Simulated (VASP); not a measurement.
# RaSi2 (P-3m1) in VASP: relaxation of shape and atoms at fixed volume with PBE

Aim: the relaxation of shape and atoms at fixed volume of RaSi2 with PBE.

Everything below comes from runs of VASP 6.6.1. Logs are shortened: lines on timing, memory, paths and dates and some standing lists are left out, and cuts for length are marked.

## 1. The cell of the first run

Symmetry: P-3m1, No. 164, trigonal system. The conventional cell has a = 4.053 Å, b = 4.053 Å, c = 5.511 Å, α = 90.00°, β = 90.00°, γ = 120.00°. Ra (site symmetry -3m) has 12 Si at 3.36 to 3.88 Å and 6 Ra at 4.05 Å within 4.4 Å. Within 3.2 Å of Si (site symmetry 3m) lie 3 Si at 2.44 Å.

## 2. Relaxation of shape and atoms at fixed volume, PBE (26.13 Å³/atom)

INCAR

```
SYSTEM = RaSi2
PREC = Accurate
ENCUT = 600
EDIFF = 1E-7
ISMEAR = 0
SIGMA = 0.05
LREAL = .FALSE.
LASPH = .TRUE.
NELM = 100
ALGO = Normal
ISIF = 4
LWAVE = .FALSE.
LCHARG = .FALSE.
GGA = PE
IBRION = 2
NSW = 60
EDIFFG = -0.01
```

KPOINTS

```
regular mesh
0
G
  10 10 6
  0 0 0
```

POSCAR

```
RaSi2
1.0
    4.0526153401     -0.0000000001      0.0000000000
   -2.0263076699      3.5096678363      0.0000000000
    0.0000000000      0.0000000000      5.5111273196
Ra Si
1 2
Direct
    0.0000000000      0.0000000000      0.0000000000
    0.3333333333      0.6666666667      0.4376191827
    0.6666666667      0.3333333333      0.5623808173
```

Potentials or basis: VASP PAW PBE potentials, release 64 (Ra_sv, Si).

Run with:

```sh
$ cat potpaw_PBE.64/Ra_sv/POTCAR potpaw_PBE.64/Si/POTCAR > POTCAR
$ mpirun -np 1 vasp_std > vasp.out
```

OUTCAR:

```text
SYSTEM = RaSi2
   PREC = Accurate
   ENCUT = 600
   EDIFF = 1E-7
   ISMEAR = 0
   LREAL = .FALSE.
   LASPH = .TRUE.
   NELM = 100
   ISIF = 4
   GGA = PE
   IBRION = 2
   NSW = 60
   EDIFFG = -0.01

 ion  position               nearest neighbor table
   1  0.000  0.000  0.000-   2 3.36   3 3.36   2 3.36   3 3.36   3 3.36   2 3.36
   2  0.333  0.667  0.438-   3 2.44   3 2.44   3 2.44   1 3.36   1 3.36   1 3.36
   3  0.667  0.333  0.562-   2 2.44   2 2.44   2 2.44   1 3.36   1 3.36   1 3.36

  LATTYP: Found a hexagonal cell.
 ALAT       =     4.0526153401
 C/A-ratio  =     1.3598940085

  Lattice vectors:

 A1 = (   4.0526153401,  -0.0000000001,   0.0000000000)
 A2 = (  -2.0263076699,   3.5096678363,   0.0000000000)
 A3 = (   0.0000000000,   0.0000000000,   5.5111273196)

Analysis of symmetry for initial positions (statically):
=====================================================================
 Subroutine PRICEL returns:
 Original cell was already a primitive cell.

 Routine SETGRP: Setting up the symmetry group for a
 hexagonal supercell.

 Subroutine GETGRP returns: Found 12 space group operations
 (whereof 12 operations were pure point group operations)
 out of a pool of 24 trial point group operations.

The static configuration has the point symmetry D_3d.

Analysis of symmetry for dynamics (positions and initial velocities):
=====================================================================
 Subroutine PRICEL returns:
 Original cell was already a primitive cell.

 Routine SETGRP: Setting up the symmetry group for a
 hexagonal supercell.

 Subroutine GETGRP returns: Found 12 space group operations
 (whereof 12 operations were pure point group operations)
 out of a pool of 24 trial point group operations.

The dynamic configuration has the point symmetry D_3d.

 Subroutine INISYM returns: Found 12 space group operations
 (whereof 12 operations are pure point group operations),
 and found     1 'primitive' translations

----------------------------------------------------------------------------------------

                                     Primitive cell

  volume of cell :      78.3866

  direct lattice vectors                    reciprocal lattice vectors
     4.052615340 -0.000000000  0.000000000     0.246754235  0.142463624  0.000000000
    -2.026307670  3.509667836  0.000000000     0.000000000  0.284927249  0.000000000
[... 97 lines left out ...]
   PSTRESS=    0.0 pullay stress
   NELECT =      18.0000    total number of electrons
   NUPDOWN=      -1.0000    fix difference up-down
   EMIN   =  10.00;   EMAX   =-10.00  energy-range for DOS
[... 5 lines left out ...]
     AMIX     =   0.40;   BMIX     =  1.00
     AMIX_MAG =   1.60;   BMIX_MAG =  1.00
  volume/ion in A,a.u.               =      26.13       176.33
  Fermi-wavevector in a.u.,A,eV,Ry     =   1.002502  1.894453 13.673982  1.005009
  Thomas-Fermi vector in A             =   2.134993
   LORBIT       =      0    0 simple, 1 ext, 2 COOP (PROOUT), +10 PAW based schemes
   GGA     = PE    functional components
   LHFCALC =     F    Hartree Fock is set to
   AEXX    =    0.0000 exact exchange contribution
   IVDW    =     0    specifies the selected vdW correction
   LEPSILON=     F    determine dielectric tensor
   LRPA    =     F    only Hartree local field effects (RPA)
 conjugate gradient relaxation of ions
 non-spin polarized calculation
 Gauss-broadening in eV      SIGMA  =   0.05
  energy-cutoff  :      600.00
  volume of cell :       78.39
 maximum number of plane-waves:      2633
   NGX = 17   NGY = 17   NGZ = 23

--------------------------------------- Ionic step        1  -------------------------------------------

 number of electron      18.0000001 magnetization

 Free energy of the ion-electron system (eV)
  ---------------------------------------------------
  ext. energy  EPLUGINS =         0.00000000
  ---------------------------------------------------
  free energy    TOTEN  =       -12.84199868 eV

  energy without entropy =      -12.84038222  energy(sigma->0) =      -12.84119045

------------------------ aborting loop because EDIFF is reached ----------------------------------------

  FORCE on cell =-STRESS in cart. coord.  units (eV):
  Direction    XX          YY          ZZ          XY          YZ          ZX
  --------------------------------------------------------------------------------------
  -------------------------------------------------------------------------------------
  Total        0.9611411      0.9611411      0.9207822      0.0000000      0.0000000      0.0000000
  in kB       19.6451737     19.6451737     18.8202623      0.0000000      0.0000000      0.0000000
  external PRESSURE =      19.3702032 kB  Pullay stress =       0.0000000 kB
[... 135 lines left out ...]
--------------------------------------- Ionic step        5  -------------------------------------------

 number of electron      18.0000001 magnetization

 Free energy of the ion-electron system (eV)
  ---------------------------------------------------
  ext. energy  EPLUGINS =         0.00000000
  ---------------------------------------------------
  free energy    TOTEN  =       -12.84226426 eV

  energy without entropy =      -12.84068305  energy(sigma->0) =      -12.84147366

 E-fermi :   6.1845     XC(G=0):  -9.7071

 val. band max:        6.1688153028   @ k =   0.1000   0.1000   0.3333
 cond. band min:       6.2144640081   @ k =   0.4000   0.0000   0.0000
 fundamental gap:      0.0456487053
 Fermi energy:         6.1844698878

 k-point     1 :       0.0000    0.0000    0.0000
  band No.  band energies     occupation
      1     -23.6799      2.00000
      2      -5.9091      2.00000
      3      -4.9379      2.00000
      4      -4.9379      2.00000
      5      -4.8425      2.00000
      6       3.4359      2.00000
      7       4.3922      2.00000
      8       4.3922      2.00000
      9       4.6804      2.00000
     10       6.3902      0.00000
     11       8.1193      0.00000
     12       8.1193      0.00000
     13       9.7808      0.00000
[... 354 lines left out ...]
  band No.  band energies     occupation
      1     -23.5858      2.00000
      2      -6.4822      2.00000
      3      -5.5653      2.00000
      4      -5.2693      2.00000
      5      -2.5114      2.00000
      6      -1.2122      2.00000
      7       3.2859      2.00000
      8       3.2902      2.00000
      9       5.2028      2.00000
     10       5.6887      2.00000
     11       8.0361      0.00000
     12       8.9546      0.00000
     13      10.3000      0.00000

 [... further k-points ...]
[... 5 lines left out ...]
  --------------------------------------------------------------------------------------
  -------------------------------------------------------------------------------------
  Total        0.9368945      0.9368945      0.9464367      0.0000000      0.0000000      0.0000000
  in kB       19.1495878     19.1495878     19.3446243      0.0000000      0.0000000      0.0000000
  external PRESSURE =      19.2146000 kB  Pullay stress =       0.0000000 kB
[... 18 lines left out ...]
  FREE ENERGIE OF THE ION-ELECTRON SYSTEM (eV)
  ---------------------------------------------------
  free  energy   TOTEN  =       -12.8422642601 eV

  energy  without entropy=      -12.8406830521  energy(sigma->0) =      -12.84147366

 reached required accuracy - stopping structural energy minimisation
```

OSZICAR:

```text
N       E                     dE             d eps       ncg     rms          rms(c)
DAV:   1     0.115791140953E+03    0.11579E+03   -0.77253E+03  1872   0.133E+03
DAV:   2    -0.176331228857E+01   -0.11755E+03   -0.11304E+03  2555   0.247E+02
[... 33 lines left out ...]
   4 F= -.12842237E+02 E0= -.12841436E+02  d E =-.238610E-03
       N       E                     dE             d eps       ncg     rms          rms(c)
DAV:   1    -0.128422864710E+02   -0.49210E-04   -0.38356E-03  2157   0.479E-01    0.253E-02
DAV:   2    -0.128422724313E+02    0.14040E-04   -0.92826E-05  2377   0.761E-02    0.183E-02
DAV:   3    -0.128422643155E+02    0.81158E-05   -0.18459E-05  2460   0.308E-02    0.392E-03
DAV:   4    -0.128422642579E+02    0.57678E-07   -0.15127E-06  2454   0.883E-03    0.613E-03
DAV:   5    -0.128422642601E+02   -0.22577E-08   -0.28569E-08  1426   0.145E-03
   5 F= -.12842264E+02 E0= -.12841474E+02  d E =-.265576E-03
```

Run time: 2.3 min. Hardware: 1 thread of AMD EPYC 9R45 (Zen 5), shared host; peak memory 0.27 GiB.

What came out:

* Free energy: -12.8423 eV
* Energy gained by relaxing: 0.1 meV/atom
* Ionic steps: 5
* Pressure after relaxing: 1.9 GPa
* Largest force after relaxing: 0.003 eV/Å
* Band gap on the k mesh: zero (bands 9 and 10 overlap by 0.91 eV)

Forces in eV/Å, atoms in the order of the input:
```
Ra   0.000  0.000  0.000
Si   0.000  0.000  0.003
Si   0.000  0.000 -0.003
```

Step by step:
```
step  energy change (eV)  largest force (eV/Å)  pressure (GPa)  volume (Å³)
   1              0.0000                0.0314            1.94        78.39
   2             -0.0001                0.0254            1.93        78.39
   3             -0.0002                0.0149            1.95        78.39
   4             -0.0002                0.0046            1.90        78.39
   5             -0.0003                0.0032            1.92        78.39
```

Final structure:
```xyz
3
Lattice="4.0569 0.0000 0.0000 -2.0284 3.5133 0.0000 0.0000 0.0000 5.4996" Properties=species:S:1:pos:R:3 pbc="T T T"
Ra    0.0000    0.0000    0.0000
Si    0.0000    2.3422    2.4140
Si    2.0284    1.1711    3.0855
```

Levels at points of the mesh, in eV from the Fermi level:
| k point | band 5 | band 6 | band 7 | band 8 | band 9 | band 10 | band 11 | band 12 | band 13 |
| --- | --- | --- | --- | --- | --- | --- | --- | --- | --- |
| (0.00, 0.00, 0.00) | -11.03 | -2.75 | -1.79 | -1.79 | -1.50 | 0.21 | 1.93 | 1.93 | 3.60 |
| (0.50, 0.00, 0.00) | -8.53 | -7.57 | -3.24 | -2.80 | -0.75 | -0.17 | 1.00 | 2.42 | 4.48 |
| (0.00, 0.00, 0.50) | -9.46 | -4.95 | -1.65 | -1.65 | 0.23 | 1.06 | 1.09 | 1.09 | 1.74 |
| (0.50, 0.00, 0.50) | -9.13 | -6.87 | -3.16 | -2.23 | -1.56 | 0.51 | 2.24 | 2.33 | 4.49 |

Caveat: spin-orbit coupling is left out, which moves the levels of the heavy elements.

The gap in the log of VASP goes by the Fermi energy; the results here count the filled bands.